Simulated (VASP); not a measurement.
Crystal: AlAs.

```xyz
2
Lattice="0.0000 2.8389 2.8389 2.8389 0.0000 2.8389 2.8389 2.8389 0.0000" Properties=species:S:1:pos:R:3 pbc="T T T"
Al    0.0000    0.0000    0.0000
As    1.4195    1.4195    1.4195
```

Program: VASP 6.6.1. Alike in all runs: task single point; potentials or basis VASP PAW PBE potentials, release 64 (Al, As); no spin polarisation; cell as given; smearing gaussian 0.01 eV.

**Question.** Order these runs on this cell by their band gap on the k mesh, lowest first.
A. level HSE06; k mesh 6 × 6 × 6; cutoff (eV) 400; grid for exact exchange (PRECFOCK) Normal; screening parameter 0.2079 1/Å
B. level PBE; k mesh 12 × 12 × 12; cutoff (eV) 500
C. level r2SCAN; k mesh 4 × 4 × 4; cutoff (eV) 550

**Answer.** B (1.45 eV), C (1.78 eV), A (2.10 eV).

Caveats: some runs use coarse meshes.

A k mesh can miss the band edges.

Wall times with 2 atoms in the input: r2SCAN single point, 12 s; PBE single point, 14 s; HSE06 single point, 3.7 min. They ran on one MPI rank of Intel Xeon 6975P-C (Granite Rapids). Each time covers all that its run computed. The hosts were shared, so the times are rough.
